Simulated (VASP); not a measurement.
# NiO (R-3m) in VASP: relaxation of shape and atoms at fixed volume with PBE+U

Aim: the relaxation of shape and atoms at fixed volume of NiO with PBE+U.

All numbers are computed with VASP 6.6.1; they aren't measurements. Logs are shortened: lines on timing, memory, paths and dates and some standing lists are left out, and cuts for length are marked.

### Step 1. The cell of the first run

The typed cell holds 4 atoms: a = 3.047 Å, b = 3.047 Å, c = 5.271 Å, α = 106.80°, β = 106.80°, γ = 60.00°.

### Step 2. Relaxation of shape and atoms at fixed volume, PBE+U, collinear spin, antiferromagnetic start (9.99 Å³/atom)

INCAR reads:

```
SYSTEM = NiO
PREC = Accurate
ENCUT = 600
EDIFF = 1E-7
ISMEAR = 0
SIGMA = 0.05
LREAL = .False.
LASPH = .True.
NELM = 150
ALGO = Normal
ISIF = 4
LWAVE = .False.
LCHARG = .False.
ISPIN = 2
MAGMOM = 1.87 -1.87 0 0
LORBIT = 11
LMAXMIX = 4
LDAU = .True.
LDAUTYPE = 2
LDAUL = 2 -1
LDAUU = 6.2 0
LDAUJ = 0 0
LDAUPRINT = 1
GGA = PE
IBRION = 2
NSW = 60
EDIFFG = -0.01
KPAR = 4
```

KPOINTS reads:

```
regular mesh
0
Gamma
  10 10 6
  0 0 0
```

POSCAR reads:

```
NiO
1.0
    1.5232901756      0.8794694378      2.4875347375
   -1.5232901756      0.8794694378      2.4875347375
    0.0000000000     -5.2711798707     -0.0019935626
Ni O
2 2
Direct
    1.0000000000      0.0000000000      0.0000000000
    1.5000000000      0.5000000000      0.5000000000
    0.7499999977      0.7499999977      0.2499999934
    1.2500000023      1.2500000023      0.7500000066
```

Potentials or basis: VASP PAW PBE potentials, release 64 (Ni, O).

Launch:

```
cat potpaw_PBE.64/Ni/POTCAR potpaw_PBE.64/O/POTCAR > POTCAR
mpirun -np 4 vasp_std > vasp.out
```

OUTCAR:

```text
SYSTEM = NiO
   PREC = Accurate
   ENCUT = 600
   EDIFF = 1E-7
   ISMEAR = 0
   LREAL = .False.
   LASPH = .True.
   NELM = 150
   ISIF = 4
   ISPIN = 2
   LORBIT = 11
   GGA = PE
   IBRION = 2
   NSW = 60
   EDIFFG = -0.01

 ion  position               nearest neighbor table
   1  0.000  0.000  0.000-   3 2.15   4 2.15   3 2.15   3 2.15   4 2.15   4 2.15   2 3.04   2 3.04
                             2 3.04   2 3.04   2 3.04   2 3.04
   2  0.500  0.500  0.500-   3 2.15   4 2.15   4 2.15   4 2.15   3 2.15   3 2.15   1 3.04   1 3.04
                             1 3.04   1 3.04   1 3.04   1 3.04
   3  0.750  0.750  0.250-   1 2.15   2 2.15   1 2.15   1 2.15   2 2.15   2 2.15
   4  0.250  0.250  0.750-   1 2.15   2 2.15   1 2.15   1 2.15   2 2.15   2 2.15

  LATTYP: Found a trigonal (rhomboedric) cell.
 ALAT       =     5.2711904175
 COS(alpha) =     0.8329750471

  Lattice vectors:

 A1 = (  -1.5232901756,  -4.3917104329,   2.4855411749)
 A2 = (   0.0000000000,  -5.2711798707,  -0.0019935626)
 A3 = (   1.5232901756,  -4.3917104329,   2.4855411749)

Analysis of symmetry for initial positions (statically):
=====================================================================
 Subroutine PRICEL returns following result:

  LATTYP: Found a trigonal (rhomboedric) cell.
 ALAT       =     3.0441334169
 COS(alpha) =     0.4991950132
[... 12 lines left out ...]
 Subroutine GETGRP returns: Found 12 space group operations
 (whereof 12 operations were pure point group operations)
 out of a pool of 12 trial point group operations.

The static configuration has the point symmetry D_3d.

Analysis of symmetry for dynamics (positions and initial velocities):
=====================================================================
 Subroutine PRICEL returns following result:

  LATTYP: Found a trigonal (rhomboedric) cell.
 ALAT       =     3.0441334169
 COS(alpha) =     0.4991950132
[... 12 lines left out ...]
 Subroutine GETGRP returns: Found 12 space group operations
 (whereof 12 operations were pure point group operations)
 out of a pool of 12 trial point group operations.

The dynamic configuration has the point symmetry D_3d.

Analysis of structural, dynamic, and magnetic symmetry:
=====================================================================
 Subroutine PRICEL returns following result:

  LATTYP: Found a trigonal (rhomboedric) cell.
 ALAT       =     3.0441334169
 COS(alpha) =     0.4991950132
[... 12 lines left out ...]
 Subroutine GETGRP returns: Found 12 space group operations
 (whereof 12 operations were pure point group operations)
 out of a pool of 12 trial point group operations.

The overall configuration has the point symmetry D_3d.

 Subroutine INISYM returns: Found 12 space group operations
 (whereof 12 operations are pure point group operations),
 and found     2 'primitive' translations

----------------------------------------------------------------------------------------

                                     Primitive cell

  volume of cell :      19.9711

  direct lattice vectors                    reciprocal lattice vectors
     1.523290176  2.635589935  0.000996781     0.328236870  0.189660188  0.133947742
     0.000000000  1.756120498 -2.486537956     0.000000000  0.000152059 -0.402058197
    -1.523290176  2.635589935  0.000996781    -0.328236870  0.189660188  0.133947742

  length of vectors
     3.044133417  3.044146877  3.044133417     0.402060229  0.402058225  0.402060229

  position of ions in fractional coordinates (direct lattice)
     0.000000000  0.000000000  0.000000000
     0.500000004  0.500000005  0.500000004

  ion indices of the primitive-cell ions
   primitive index   ion index
                 1           1
                 2           3

----------------------------------------------------------------------------------------

 KPOINTS: regular mesh

Automatic generation of k-mesh.
 Grid dimensions read from file:
 generate k-points for:   10   10    6

 Generating k-lattice:

  Cartesian coordinates                     Fractional coordinates (reciprocal lattice)
     0.032823687 -0.000007603  0.020102910     0.100000000  0.000000000  0.000000000
[... 107 lines left out ...]
   angular momentum for each species LDAUL =     2   -1
   U (eV)           for each species LDAUU =   6.2  0.0
   J (eV)           for each species LDAUJ =   0.0  0.0
   GGA     = PE    functional components
   LHFCALC =     F    Hartree Fock is set to
   AEXX    =    0.0000 exact exchange contribution
   IVDW    =     0    specifies the selected vdW correction
   LEPSILON=     F    determine dielectric tensor
   LRPA    =     F    only Hartree local field effects (RPA)
 conjugate gradient relaxation of ions
 spin polarized calculation
 Gauss-broadening in eV      SIGMA  =   0.05
  energy-cutoff  :      600.00
  volume of cell :       39.94
 maximum number of plane-waves:      1352
   NGX = 13   NGY = 13   NGZ = 21

 number of electron      32.0000009 magnetization       0.0000000

atom =   1  type =  1  l = 2

 onsite density matrix

spin component  1

  0.9939 -0.0000 -0.0000 -0.0180 -0.0000
 -0.0000  1.0066 -0.0000 -0.0000 -0.0180
 -0.0000 -0.0000  0.9812  0.0000  0.0000
 -0.0180 -0.0000  0.0000  1.0066  0.0000
 -0.0000 -0.0180  0.0000  0.0000  0.9939

spin component  2

  0.6985  0.0000 -0.0000  0.3975 -0.0000
  0.0000  0.4173 -0.0001  0.0000  0.3976
 -0.0000 -0.0001  0.9795  0.0000  0.0001
  0.3975  0.0000  0.0000  0.4171 -0.0000
 -0.0000  0.3976  0.0001 -0.0000  0.6983

 occupancies and eigenvectors

  o =  0.1361  v =  0.0000  0.0000  0.0000  0.0000  0.0000  0.0000  0.8165  0.0002 -0.0000 -0.5774      0.0000  0.0000  0.0000  0.0000  0.0000  0.0000  0.0000  0.0000  0.0000  0.0000
  o =  0.1361  v =  0.0000  0.0000  0.0000  0.0000  0.0000  0.5772 -0.0000 -0.0000 -0.8166  0.0000      0.0000  0.0000  0.0000  0.0000  0.0000  0.0000  0.0000  0.0000  0.0000  0.0000
  o =  0.9794  v =  0.0000  0.0000  0.0000  0.0000  0.0000  0.8166  0.0000 -0.0000  0.5772  0.0000      0.0000  0.0000  0.0000  0.0000  0.0000  0.0000  0.0000  0.0000  0.0000  0.0000
  o =  0.9794  v =  0.0000  0.0000  0.0000  0.0000  0.0000  0.0000 -0.4500  0.6269  0.0000 -0.6360      0.0000  0.0000  0.0000  0.0000  0.0000  0.0000  0.0000  0.0000  0.0000  0.0000
  o =  0.9795  v =  0.0000  0.0000  0.0000  0.0000  0.0000 -0.0000  0.3618  0.7791 -0.0000  0.5119      0.0000  0.0000  0.0000  0.0000  0.0000  0.0000  0.0000  0.0000  0.0000  0.0000
  o =  0.9812  v = -0.0000 -0.5592 -0.2474 -0.0000 -0.7912  0.0000  0.0000  0.0000  0.0000  0.0000      0.0000  0.0000  0.0000  0.0000  0.0000  0.0000  0.0000  0.0000  0.0000  0.0000
  o =  0.9812  v =  0.8160 -0.0000 -0.0000  0.5780 -0.0000  0.0000  0.0000  0.0000  0.0000  0.0000      0.0000  0.0000  0.0000  0.0000  0.0000  0.0000  0.0000  0.0000  0.0000  0.0000
  o =  0.9812  v =  0.0000 -0.1420  0.9689  0.0000 -0.2026  0.0000  0.0000  0.0000  0.0000  0.0000      0.0000  0.0000  0.0000  0.0000  0.0000  0.0000  0.0000  0.0000  0.0000  0.0000
  o =  1.0193  v = -0.0000  0.8168 -0.0009  0.0000 -0.5770  0.0000  0.0000  0.0000  0.0000  0.0000      0.0000  0.0000  0.0000  0.0000  0.0000  0.0000  0.0000  0.0000  0.0000  0.0000
  o =  1.0193  v = -0.5780 -0.0000  0.0000  0.8160  0.0000  0.0000  0.0000  0.0000  0.0000  0.0000      0.0000  0.0000  0.0000  0.0000  0.0000  0.0000  0.0000  0.0000  0.0000  0.0000

atom =   2  type =  1  l = 2

 onsite density matrix

spin component  1

  0.6985  0.0000 -0.0000  0.3975 -0.0000
  0.0000  0.4173 -0.0001  0.0000  0.3976
 -0.0000 -0.0001  0.9795  0.0000  0.0001
  0.3975  0.0000  0.0000  0.4171 -0.0000
 -0.0000  0.3976  0.0001 -0.0000  0.6983

spin component  2

  0.9939 -0.0000  0.0000 -0.0180 -0.0000
 -0.0000  1.0066 -0.0000 -0.0000 -0.0180
  0.0000 -0.0000  0.9812  0.0000  0.0000
 -0.0180 -0.0000  0.0000  1.0066  0.0000
 -0.0000 -0.0180  0.0000  0.0000  0.9939

 occupancies and eigenvectors

  o =  0.1361  v =  0.0000 -0.8165 -0.0002  0.0000  0.5774  0.0000  0.0000  0.0000  0.0000  0.0000      0.0000  0.0000  0.0000  0.0000  0.0000  0.0000  0.0000  0.0000  0.0000  0.0000
  o =  0.1361  v = -0.5772  0.0000 -0.0000  0.8166 -0.0000  0.0000  0.0000  0.0000  0.0000  0.0000      0.0000  0.0000  0.0000  0.0000  0.0000  0.0000  0.0000  0.0000  0.0000  0.0000
  o =  0.9794  v = -0.8166  0.0000  0.0000 -0.5772  0.0000  0.0000  0.0000  0.0000  0.0000  0.0000      0.0000  0.0000  0.0000  0.0000  0.0000  0.0000  0.0000  0.0000  0.0000  0.0000
  o =  0.9794  v =  0.0000  0.4500 -0.6269  0.0000  0.6360  0.0000  0.0000  0.0000  0.0000  0.0000      0.0000  0.0000  0.0000  0.0000  0.0000  0.0000  0.0000  0.0000  0.0000  0.0000
  o =  0.9795  v =  0.0000  0.3618  0.7791  0.0000  0.5119  0.0000  0.0000  0.0000  0.0000  0.0000      0.0000  0.0000  0.0000  0.0000  0.0000  0.0000  0.0000  0.0000  0.0000  0.0000
  o =  0.9812  v =  0.0000  0.0000  0.0000  0.0000  0.0000 -0.0000 -0.5592 -0.2474 -0.0000 -0.7912      0.0000  0.0000  0.0000  0.0000  0.0000  0.0000  0.0000  0.0000  0.0000  0.0000
  o =  0.9812  v =  0.0000  0.0000  0.0000  0.0000  0.0000  0.8160 -0.0000 -0.0000  0.5780 -0.0000      0.0000  0.0000  0.0000  0.0000  0.0000  0.0000  0.0000  0.0000  0.0000  0.0000
  o =  0.9812  v =  0.0000  0.0000  0.0000  0.0000  0.0000  0.0000 -0.1420  0.9689  0.0000 -0.2026      0.0000  0.0000  0.0000  0.0000  0.0000  0.0000  0.0000  0.0000  0.0000  0.0000
  o =  1.0193  v =  0.0000  0.0000  0.0000  0.0000  0.0000 -0.0000  0.8168 -0.0009  0.0000 -0.5770      0.0000  0.0000  0.0000  0.0000  0.0000  0.0000  0.0000  0.0000  0.0000  0.0000
  o =  1.0193  v =  0.0000  0.0000  0.0000  0.0000  0.0000 -0.5780 -0.0000  0.0000  0.8160  0.0000      0.0000  0.0000  0.0000  0.0000  0.0000  0.0000  0.0000  0.0000  0.0000  0.0000

 number of electron      32.0000009 magnetization      -0.0000000

 Free energy of the ion-electron system (eV)
  ---------------------------------------------------
  ext. energy  EPLUGINS =         0.00000000
  ---------------------------------------------------
  free energy    TOTEN  =       -20.33748871 eV

  energy without entropy =      -20.33748871  energy(sigma->0) =      -20.33748871

 E-fermi :   5.4607     XC(G=0): -12.1147

 val. band max:        5.1796688194   @ k =  -0.0000  -0.0000   0.5000
 cond. band min:       7.9436736339   @ k =   0.0000   0.0000   0.0000
 fundamental gap:      2.7640048145
 Fermi energy:         5.4607412375

 spin component 1

 k-point     1 :       0.0000    0.0000    0.0000
  band No.  band energies     occupation
      1     -12.3942      1.00000
      2     -11.1945      1.00000
      3      -1.1723      1.00000
      4      -0.8576      1.00000
      5      -0.8576      1.00000
      6       0.8854      1.00000
[... 1097 lines left out ...]
     19      12.0981      0.00000
     20      13.3946      0.00000

 [... further k-points ...]

------------------------ aborting loop because EDIFF is reached ----------------------------------------

  FORCE on cell =-STRESS in cart. coord.  units (eV):
  Direction    XX          YY          ZZ          XY          YZ          ZX
  --------------------------------------------------------------------------------------
  -------------------------------------------------------------------------------------
  Total       -3.3715257     -3.3449657     -3.3682411      0.0000000     -0.0093839     -0.0000000
  in kB     -135.2401052   -134.1747214   -135.1083537      0.0000000     -0.3764118     -0.0000000
  external PRESSURE =    -134.8410601 kB  Pullay stress =       0.0000000 kB

 VOLUME and BASIS-vectors are now :
 -----------------------------------------------------------------------------
  energy-cutoff  :      600.00
  volume of cell :       39.94
      direct lattice vectors                 reciprocal lattice vectors
     1.523290176  0.879469438  2.487534737     0.328236870 -0.000076029  0.201029098
    -1.523290176  0.879469438  2.487534737    -0.328236870 -0.000076029  0.201029098
     0.000000000 -5.271179871 -0.001993563     0.000000000 -0.189736218  0.067081357

 POSITION                                       TOTAL-FORCE (eV/Angst)
 -----------------------------------------------------------------------------------
      0.00000      0.00000      0.00000        -0.000000     -0.000000      0.000000
      0.00000     -1.75612      2.48654         0.000000      0.000000      0.000000
      0.00000      0.00141      3.73080        -0.000000      0.000000     -0.000000
      0.00000     -3.51365      1.24227        -0.000000     -0.000000     -0.000000
 -----------------------------------------------------------------------------------
    total drift:                               -0.000000     -0.000000      0.000000

  FREE ENERGIE OF THE ION-ELECTRON SYSTEM (eV)
  ---------------------------------------------------
  free  energy   TOTEN  =       -20.3374887085 eV

  energy  without entropy=      -20.3374887085  energy(sigma->0) =      -20.33748871

 reached required accuracy - stopping structural energy minimisation

 total charge

# of ion       s       p       d       tot
------------------------------------------
    1        0.317   0.357   8.169   8.843
    2        0.317   0.357   8.169   8.843
    3        1.547   3.428   0.000   4.975
    4        1.547   3.428   0.000   4.975
--------------------------------------------------
tot          3.728   7.569  16.338  27.635

 magnetization (x)

# of ion       s       p       d       tot
------------------------------------------
    1       -0.000  -0.003   1.770   1.767
    2        0.000   0.003  -1.770  -1.767
    3        0.000   0.000   0.000   0.000
    4        0.000   0.000   0.000   0.000
--------------------------------------------------
tot          0.000   0.000  -0.000  -0.000
```

It took 96 s on 4 MPI ranks of Oxide Virtual Turin-like, shared host; peak memory 0.33 GiB.

Results:

* Free energy: -20.3375 eV
* Pressure after relaxing: -13.5 GPa
* Band gap on the k mesh: 2.76 eV
* Net moment: 0.00 μB per cell
* Site moments: Ni +1.77, -1.77; O +0.00 μB
* Valence electrons inside the program's atomic spheres: Ni 8.84; O 4.97

Stress tensor (GPa, compression positive):
```
-13.52   0.00   0.00
  0.00 -13.42  -0.04
  0.00  -0.04 -13.51
```

Final structure:
```xyz
4
Lattice="1.5233 0.8795 2.4875 -1.5233 0.8795 2.4875 0.0000 -5.2712 -0.0020" Properties=species:S:1:pos:R:3 pbc="T T T"
Ni    0.0000    0.0000    0.0000
Ni    0.0000   -1.7561    2.4865
O     0.0000    0.0014    3.7308
O     0.0000   -3.5137    1.2423
```

Eigenvalues of the final occupation matrices:
```csv
site,spin,trace,eigenvalues
site 1 d,1,4.98,0.98 0.98 0.98 1.02 1.02
site 1 d,2,3.21,0.14 0.14 0.98 0.98 0.98
site 2 d,1,3.21,0.14 0.14 0.98 0.98 0.98
site 2 d,2,4.98,0.98 0.98 0.98 1.02 1.02
```

A k mesh can miss the band edges. The state reached can hang on the start; a lower one may exist.
